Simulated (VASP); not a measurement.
ZrWSe3:

```
Zr W Se
1.0
     5.43777    0.00000    0.00000
     0.00000    5.43777    0.00000
     0.00000    0.00000    4.37129
Zr W Se
1 1 3
Direct
  0.50000 0.50000 0.00000
  0.00000 0.00000 0.50000
  0.50000 0.00000 0.00000
  0.00000 0.50000 0.00000
  0.00000 0.00000 0.00000
```

The cell was generated, and may not be a known phase.

```yaml
Program: VASP 6.6.1
Task: relaxation of cell and atoms
Functional: PBE
Potentials_or_basis: VASP PAW PBE potentials, release 64 (Zr_sv, W_sv, Se)
Cutoff: 500 eV
k_mesh: 2 × 2 × 3
Occupations: gaussian, width 0.15 eV
Spin: no spin polarisation
```

At the start: pressure 6.6 GPa; volume 25.85 Å³/atom.

How do energy, volume and symmetry change on relaxing?

Over 4 steps the energy falls by 91.9 meV/atom and the volume is 27.41 Å³/atom (+6.0 %); space group P4/mmm (No. 123, to 0.1 Å) before and after.

The path:
```csv
step,energy change (eV),largest force (eV/Å),pressure (GPa),volume (Å³)
1,0.0000,0.0000,6.64,129.26
2,0.2005,0.0000,-4.24,149.19
3,-0.4581,0.0000,-0.35,137.39
4,-0.4594,0.0000,-0.13,137.03
```

Final structure:
```
CELL_PARAMETERS angstrom
5.43198 0.00000 0.00000
0.00000 5.43198 0.00000
0.00000 0.00000 4.64407
ATOMIC_POSITIONS crystal
Zr 0.50000 0.50000 0.00000
W 0.00000 0.00000 0.50000
Se 0.50000 0.00000 0.00000
Se 0.00000 0.50000 0.00000
Se 0.00000 0.00000 0.00000
```

Caveat: the k points lie up to 0.58 Å⁻¹ apart in the final cell.

Run time: the PBE cell relaxation behind this (5 atoms in its input) took 1.7 min on one MPI rank of Intel Xeon (Emerald Rapids). Launch command: `mpirun -np 1 vasp_std > vasp.out`. The host was shared with other jobs, which can slow a run.
